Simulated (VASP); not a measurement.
A run of VASP 6.6.1 is set up as follows.

Contents of INCAR:

```
ALGO = Normal
EDIFF = 1E-7
EDIFFG = -0.01
ENCUT = 600
GGA = CA
GGA_COMPAT = F
IBRION = 2
ISIF = 4
ISMEAR = 0
ISPIN = 2
LASPH = T
LCHARG = F
LMAXMIX = 6
LORBIT = 11
LREAL = F
LWAVE = F
MAGMOM = 0.05 0.05 0
NELM = 200
NELMIN = 4
NSW = 60
PREC = Accurate
SIGMA = 0.05
```

KPOINTS

```
k-points
0
Gamma
  10 10 10
```

POSCAR

```
PaCoGe
1.0
    4.1008880431      0.0000000001      0.0000000000
   -2.0504440216      3.5514732233      0.0000000000
    0.0000000000      0.0000000000      3.3830401495
Pa Co Ge
1 1 1
Direct
    0.0000000000      0.0000000000      0.0000000000
    0.6666666667      0.3333333333      0.5000000000
    0.3333333333      0.6666666667      0.5000000000
```

Potentials or basis: VASP PAW LDA potentials, release 64 (Pa, Co, Ge_d).

The run is started by

```sh
$ cat potpaw_LDA.64/Pa/POTCAR potpaw_LDA.64/Co/POTCAR potpaw_LDA.64/Ge_d/POTCAR > POTCAR
$ mpirun -np 1 vasp_std > vasp.out
```

What does it give for the net moment?

0.00 μB per cell.

Predict the band gap on the k mesh.

zero (filled and empty bands overlap).

Step by step:
| step | energy change (eV) | largest force (eV/Å) | pressure (GPa) | volume (Å³) |
| --- | --- | --- | --- | --- |
| 1 | 0.0000 | 0.0000 | 4.09 | 49.27 |
| 2 | -0.0015 | 0.0000 | 3.84 | 49.27 |
| 3 | -0.0020 | 0.0000 | 3.56 | 49.27 |

Caveat: spin-orbit coupling is left out, which moves the levels of the heavy elements.

Run time: the LDA cell relaxation behind this (3 atoms in its input) took 25 min of wall time on one MPI rank of Intel Xeon 8259CL. The host was shared with other jobs, which can slow a run.
